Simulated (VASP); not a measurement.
A run of VASP 6.6.1 is set up as follows.

File INCAR:

```
SYSTEM = Si5C2
  PREC = Accurate
  ENCUT = 600
  EDIFF = 1E-7
  ISMEAR = 0
  SIGMA = 0.2
  LREAL = .FALSE.
  LASPH = .TRUE.
  NELM = 120
  ALGO = Normal
  ISIF = 3
  LWAVE = .FALSE.
  LCHARG = .FALSE.
  GGA = PE
  IBRION = 2
  NSW = 36
  EDIFFG = -0.08
  GGA_COMPAT = .FALSE.
  NELMIN = 4
```

KPOINTS

```
Automatic mesh
0
G
  4 4 3
  0 0 0
```

File POSCAR:

```
Si5C2
1.0
    4.3199945000      0.0000000000      0.0000000000
   -2.1599972500      3.7412249800      0.0000000000
    0.0000000000      0.0000000000      6.3738426800
Si C
5 2
Direct
    0.3333333300      0.6666666700      0.6623041800
    0.3333333300      0.6666666700      0.3376958200
    0.6666666700      0.3333333300      0.3376958200
    0.6666666700      0.3333333300      0.6623041800
    0.0000000000      0.0000000000      0.5000000000
    0.0000000000      0.0000000000      0.7611792000
    0.0000000000      0.0000000000      0.2388208000
```

Potentials or basis: VASP PAW PBE potentials, release 64 (Si, C).

The run is started by

```console
$ cat potpaw_PBE.64/Si/POTCAR potpaw_PBE.64/C/POTCAR > POTCAR
$ mpirun -np 1 vasp_std > vasp.out
```

Problem. Predict the band gap on the k mesh.

Solution. Zero (bands 14 and 15 overlap by 2.79 eV).

Problem. Predict the relaxed volume.

Solution. 16.21 Å³/atom.

Problem. Predict the relaxed cell.

Solution. a = 4.315 Å, b = 4.315 Å, c = 7.039 Å, α = 90.00°, β = 90.00°, γ = 120.00°.

Final structure:
```
Si C
1.0
     4.31489    0.00000    0.00000
    -2.15745    3.73680    0.00000
     0.00000    0.00000    7.03912
Si C
5 2
Direct
  0.33333 0.66667 0.69636
  0.33333 0.66667 0.30364
  0.66667 0.33333 0.30364
  0.66667 0.33333 0.69636
  0.00000 0.00000 0.50000
  0.00000 0.00000 0.75789
  0.00000 0.00000 0.24211
```

Caveat: the k points lie up to 0.42 Å⁻¹ apart in the final cell, too coarse for converged energies and pressures of a metal; this functional lacks dispersion, which binds layers or chains, so the pressure and a relaxed spacing across them are unreliable.

Time and hardware: the PBE cell relaxation behind this (7 atoms in its input) took 3 min of wall time on one MPI rank of Intel Xeon 8481C. The host was shared with other jobs, which can slow a run.
